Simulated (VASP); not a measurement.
# HfH3 in VASP: single point with LDA

Aim: the single point of HfH3 with LDA.

Program: VASP 6.6.1. These are calculated values, not measurements. Logs are shortened: lines on timing, memory, paths and dates and some standing lists are left out, and cuts for length are marked.

### Step 1. The cell of the first run

The cell holds a slab with vacuum, 8 atoms: a = 3.085 Å, b = 3.085 Å, c = 20.627 Å, α = 90.00°, β = 90.00°, γ = 90.00°.

### Step 2. Single point, LDA

Contents of INCAR:

```
ALGO = Normal ; DIPOL = 0.5 0.5 0.500
EDIFF = 1E-6 ; ENCUT = 400
GGA = CA ; GGA_COMPAT = False
IDIPOL = 3 ; ISIF = 2
ISMEAR = 0 ; LASPH = True
LCHARG = False ; LDIPOL = True
LREAL = False ; LWAVE = False
NBANDS = 23 ; NELM = 120
NELMDL = -8 ; PREC = Accurate
SIGMA = 0.15
```

Contents of KPOINTS:

```
k-points
0
Gamma
  6 6 1
```

Contents of POSCAR:

```
HfH3
1.0
    3.0845540000      0.0000000000      0.0000000000
    0.0000000000      3.0845540000      0.0000000000
    0.0000000000      0.0000000000     20.6268310000
Hf H
2 6
Direct
    0.0000000000      0.0000000000      0.3878443567
    0.0000000000      0.0000000000      0.5373852144
    0.0000000000      0.5000000000      0.4626147856
    0.5000000000      0.0000000000      0.4626147856
    0.5000000000      0.5000000000      0.3878443567
    0.0000000000      0.5000000000      0.6121556433
    0.5000000000      0.0000000000      0.6121556433
    0.5000000000      0.5000000000      0.5373852144
```

Potentials or basis: VASP PAW LDA potentials, release 64 (Hf_pv, H).

The run is started by

```console
cat potpaw_LDA.64/Hf_pv/POTCAR potpaw_LDA.64/H/POTCAR > POTCAR
mpirun -np 1 vasp_std > vasp.out
```

OUTCAR:

```text
EDIFF = 1E-6
   ENCUT = 400
   GGA = CA
   ISIF = 2
   ISMEAR = 0
   LASPH = True
   LREAL = False
   NELM = 120
   NELMDL = -8
   PREC = Accurate

 ion  position               nearest neighbor table
   1  0.000  0.000  0.388-   5 2.18   5 2.18   5 2.18   5 2.18   4 2.18   4 2.18   3 2.18   3 2.18
                             2 3.08
   2  0.000  0.000  0.537-   3 2.18   4 2.18   3 2.18   4 2.18   8 2.18   8 2.18   8 2.18   8 2.18
                             7 2.18   7 2.18   6 2.18   6 2.18   1 3.08
   3  0.000  0.500  0.463-   2 2.18   2 2.18   1 2.18   1 2.18
   4  0.500  0.000  0.463-   2 2.18   2 2.18   1 2.18   1 2.18
   5  0.500  0.500  0.388-   1 2.18   1 2.18   1 2.18   1 2.18
   6  0.000  0.500  0.612-   2 2.18   2 2.18
   7  0.500  0.000  0.612-   2 2.18   2 2.18
   8  0.500  0.500  0.537-   2 2.18   2 2.18   2 2.18   2 2.18

  LATTYP: Found a simple tetragonal cell.
 ALAT       =     3.0845540000
 C/A-ratio  =     6.6871356442

  Lattice vectors:

 A1 = (   3.0845540000,   0.0000000000,   0.0000000000)
 A2 = (   0.0000000000,   3.0845540000,   0.0000000000)
 A3 = (   0.0000000000,   0.0000000000,  20.6268310000)

Analysis of symmetry for initial positions (statically):
=====================================================================
 Subroutine PRICEL returns:
 Original cell was already a primitive cell.

 Routine SETGRP: Setting up the symmetry group for a
 simple tetragonal supercell.

 Subroutine GETGRP returns: Found  8 space group operations
 (whereof  8 operations were pure point group operations)
 out of a pool of 16 trial point group operations.

The static configuration has the point symmetry C_4v.

Analysis of symmetry for dynamics (positions and initial velocities):
=====================================================================
 Subroutine PRICEL returns:
 Original cell was already a primitive cell.

 Routine SETGRP: Setting up the symmetry group for a
 simple tetragonal supercell.

 Subroutine GETGRP returns: Found  8 space group operations
 (whereof  8 operations were pure point group operations)
 out of a pool of 16 trial point group operations.

The dynamic configuration has the point symmetry C_4v.

 Subroutine INISYM returns: Found  8 space group operations
 (whereof  8 operations are pure point group operations),
 and found     1 'primitive' translations

----------------------------------------------------------------------------------------

                                     Primitive cell

  volume of cell :     196.2534

  direct lattice vectors                    reciprocal lattice vectors
     3.084554000  0.000000000  0.000000000     0.324195978  0.000000000  0.000000000
     0.000000000  3.084554000  0.000000000     0.000000000  0.324195978  0.000000000
     0.000000000  0.000000000 20.626831000     0.000000000  0.000000000  0.048480545

  length of vectors
     3.084554000  3.084554000 20.626831000     0.324195978  0.324195978  0.048480545

  position of ions in fractional coordinates (direct lattice)
     0.000000000  0.000000000  0.387844357
     0.000000000  0.000000000  0.537385214
     0.000000000  0.500000000  0.462614786
     0.500000000  0.000000000  0.462614786
     0.500000000  0.500000000  0.387844357
     0.000000000  0.500000000  0.612155643
     0.500000000  0.000000000  0.612155643
     0.500000000  0.500000000  0.537385214

  ion indices of the primitive-cell ions
   primitive index   ion index
                 1           1
                 2           2
                 3           3
                 4           4
                 5           5
                 6           6
                 7           7
                 8           8

----------------------------------------------------------------------------------------

 KPOINTS: k-points

Automatic generation of k-mesh.
 Grid dimensions read from file:
 generate k-points for:    6    6    1

 Generating k-lattice:

  Cartesian coordinates                     Fractional coordinates (reciprocal lattice)
     0.054032663  0.000000000  0.000000000     0.166666667  0.000000000  0.000000000
     0.000000000  0.054032663  0.000000000     0.000000000  0.166666667  0.000000000
     0.000000000  0.000000000  0.048480545     0.000000000  0.000000000  1.000000000

  Length of vectors
     0.054032663  0.054032663  0.048480545

  Shift w.r.t. Gamma in fractional coordinates (k-lattice)
     0.000000000  0.000000000  0.000000000

 Subroutine IBZKPT returns following result:
 ===========================================

 Found     10 irreducible k-points:

 Following reciprocal coordinates:
            Coordinates               Weight
  0.000000  0.000000  0.000000      1.000000
  0.166667  0.000000  0.000000      4.000000
  0.333333  0.000000  0.000000      4.000000
  0.500000  0.000000  0.000000      2.000000
  0.166667  0.166667  0.000000      4.000000
  0.333333  0.166667  0.000000      8.000000
  0.500000  0.166667  0.000000      4.000000
  0.333333  0.333333  0.000000      4.000000
  0.500000  0.333333  0.000000      4.000000
  0.500000  0.500000  0.000000      1.000000
   k-points           NKPTS =     10   k-points in BZ     NKDIM =     10   number of bands    NBANDS=     23
   number of dos      NEDOS =    301   number of ions     NIONS =      8
   total plane-waves  NPLWV =  56000
   dimension x,y,z NGX =    20 NGY =   20 NGZ =  140
   dimension x,y,z NGXF=    40 NGYF=   40 NGZF=  280
   ions per type =               2   6
   NGX,Y,Z   is equivalent  to a cutoff of  10.78, 10.78, 11.28 a.u.
   NGXF,Y,Z  is equivalent  to a cutoff of  21.56, 21.56, 22.57 a.u.
 SYSTEM =  unknown system
   PREC   = accura    normal or accurate (medium, high low for compatibility)
   ISTART =      0    job   : 0-new  1-cont  2-samecut
   ICHARG =      2    charge: 1-file 2-atom 10-const
   ISPIN  =      1    spin polarized calculation?
   LNONCOLLINEAR =      F non collinear calculations
   LSORBIT =      F    spin-orbit coupling
   LASPH  =      T    aspherical Exc in radial PAW
   ENCUT  =  400.0 eV  29.40 Ry    5.42 a.u.   5.03  5.03 33.64*2*pi/ulx,y,z
   NELM   =    120;   NELMIN=  2; NELMDL= -8     # of ELM steps
   EDIFF  = 0.1E-05   stopping-criterion for ELM
   LREAL  =      F    real-space projection
   EDIFFG = 0.1E-04   stopping-criterion for IOM
   NSW    =      0    number of steps for IOM
   IBRION =     -1    ionic relax: 0-MD 1-quasi-New 2-CG
   NFREE  =      0    steps in history (QN), initial steepest desc. (CG)
   ISIF   =      2    stress and relaxation
   ISYM   =      2    0-nonsym 1-usesym 2-fastsym
   POTIM  = 0.5000    time-step for ionic-motion
   TEBEG  =    0.0;   TEEND  =   0.0 temperature during run
   PSTRESS=    0.0 pullay stress
   NELECT =      26.0000    total number of electrons
   NUPDOWN=      -1.0000    fix difference up-down
   EMIN   =  10.00;   EMAX   =-10.00  energy-range for DOS
   EFERMI =   0.00;   METHOD = LEGACY
   ISMEAR =     0;   SIGMA  =   0.15  broadening in eV -4-tet -1-fermi 0-gaus
   EFERMI_NEDOS =   21; number of points for ismear=-14 and -15
   IALGO  =     38    algorithm
   IMIX   =      4    mixing-type and parameters
     AMIX     =   0.40;   BMIX     =  1.00
     AMIX_MAG =   1.60;   BMIX_MAG =  1.00
  volume/ion in A,a.u.               =      24.53       165.55
  Fermi-wavevector in a.u.,A,eV,Ry     =   0.834565  1.577099  9.476442  0.696499
  Thomas-Fermi vector in A             =   1.947978
   LORBIT       =      0    0 simple, 1 ext, 2 COOP (PROOUT), +10 PAW based schemes
   GGA     = CA    functional components
   LHFCALC =     F    Hartree Fock is set to
   AEXX    =    0.0000 exact exchange contribution
   IVDW    =     0    specifies the selected vdW correction
   LEPSILON=     F    determine dielectric tensor
   LRPA    =     F    only Hartree local field effects (RPA)
 non-spin polarized calculation
 Gauss-broadening in eV      SIGMA  =   0.15
  energy-cutoff  :      400.00
  volume of cell :      196.25
 maximum number of plane-waves:      3585
   NGX = 11   NGY = 11   NGZ = 67

 dipolmoment           0.000000      0.000000     -0.009086 electrons x Angstroem

 number of electron      26.0000006 magnetization

 dipolmoment           0.000000      0.000000      0.071994 electrons x Angstroem

 Free energy of the ion-electron system (eV)
  ---------------------------------------------------
  ext. energy  EPLUGINS =         0.00000000
  ---------------------------------------------------
  free energy    TOTEN  =       -42.43142690 eV

  energy without entropy =      -42.37392300  energy(sigma->0) =      -42.40267495

 E-fermi :  -2.5634     XC(G=0):  -4.4527

 val. band max:       -2.6331242243   @ k =   0.3333   0.1667   0.0000
 cond. band min:      -2.5584146494   @ k =   0.3333   0.1667   0.0000
 fundamental gap:      0.0747095749
 Fermi energy:        -2.5633586942

 k-point     1 :       0.0000    0.0000    0.0000
  band No.  band energies     occupation
      1     -33.5439      2.00000
      2     -33.1394      2.00000
      3     -33.1394      2.00000
      4     -32.9276      2.00000
      5     -32.6628      2.00000
      6     -32.6628      2.00000
[... 15 lines left out ...]
     22       2.8426      0.00000
     23       3.3368      0.00000

 k-point     2 :       0.1667    0.0000    0.0000
  band No.  band energies     occupation
      1     -33.5254      2.00000
      2     -33.2946      2.00000
      3     -33.1261      2.00000
      4     -32.9101      2.00000
      5     -32.8207      2.00000
      6     -32.6494      2.00000
[... 15 lines left out ...]
     22       3.0583      0.00000
     23       3.3085      0.00000
[... 180 lines left out ...]
     22       4.3420      0.00000
     23       4.8284      0.00000

 k-point    10 :       0.5000    0.5000    0.0000
  band No.  band energies     occupation
      1     -33.6414      2.00000
      2     -33.6414      2.00000
      3     -33.3991      2.00000
      4     -33.1741      2.00000
      5     -33.1741      2.00000
      6     -32.7911      2.00000
[... 15 lines left out ...]
     22       4.8372      0.00000
     23       5.5398      0.00000

------------------------ aborting loop because EDIFF is reached ----------------------------------------

 vacuum level on the upper side and lower side of the slab       (xc-potential included)         0.492        -0.851

  FORCE on cell =-STRESS in cart. coord.  units (eV):
  Direction    XX          YY          ZZ          XY          YZ          ZX
  --------------------------------------------------------------------------------------
  -------------------------------------------------------------------------------------
  Total       -5.4173639     -5.4173639     -4.8759451      0.0000000      0.0000000      0.0000000
  in kB      -44.2263729    -44.2263729    -39.8063283      0.0000000      0.0000000      0.0000000
  external PRESSURE =     -42.7530247 kB  Pullay stress =       0.0000000 kB

 VOLUME and BASIS-vectors are now :
 -----------------------------------------------------------------------------
  energy-cutoff  :      400.00
  volume of cell :      196.25
      direct lattice vectors                 reciprocal lattice vectors
     3.084554000  0.000000000  0.000000000     0.324195978  0.000000000  0.000000000
     0.000000000  3.084554000  0.000000000     0.000000000  0.324195978  0.000000000
     0.000000000  0.000000000 20.626831000     0.000000000  0.000000000  0.048480545

 POSITION                                       TOTAL-FORCE (eV/Angst)
 -----------------------------------------------------------------------------------
      0.00000      0.00000      8.00000         0.000000     -0.000000      1.343174
      0.00000      0.00000     11.08455         0.000000     -0.000000      2.817213
      0.00000      1.54228      9.54228        -0.000000      0.000000     -0.486554
      1.54228      0.00000      9.54228         0.000000     -0.000000     -0.486554
      1.54228      1.54228      8.00000         0.000000     -0.000000     -0.631912
      0.00000      1.54228     12.62683         0.000000      0.000000     -1.252809
      1.54228      0.00000     12.62683         0.000000      0.000000     -1.252809
      1.54228      1.54228     11.08455         0.000000     -0.000000     -0.049750
 -----------------------------------------------------------------------------------
    total drift:                               -0.000000      0.000000     -0.000362

  FREE ENERGIE OF THE ION-ELECTRON SYSTEM (eV)
  ---------------------------------------------------
  free  energy   TOTEN  =       -42.4314269006 eV

  energy  without entropy=      -42.3739229986  energy(sigma->0) =      -42.40267495

 vacuum level on the upper side and lower side of the slab         3.512         2.128
```

Run time: 2.2 min. Hardware: 1 thread of Intel Xeon (Emerald Rapids), shared host; peak memory 0.2 GiB.

What came out:

```yaml
Free_energy: -42.4314 eV
Largest_force: 2.817 eV/Å
Band_gap_on_the_k_mesh: zero (bands 13 and 14 overlap by 0.26 eV)
```

Forces on the atoms (eV/Å):
```
Hf   0.000  0.000  1.343
Hf   0.000  0.000  2.817
H    0.000  0.000 -0.487
H    0.000  0.000 -0.487
H    0.000  0.000 -0.632
H    0.000  0.000 -1.253
H    0.000  0.000 -1.253
H    0.000  0.000 -0.050
```

Caveat: spin-orbit coupling is left out, which moves the levels of the heavy elements.

The gap in the log of VASP goes by the Fermi energy; the results here count the filled bands.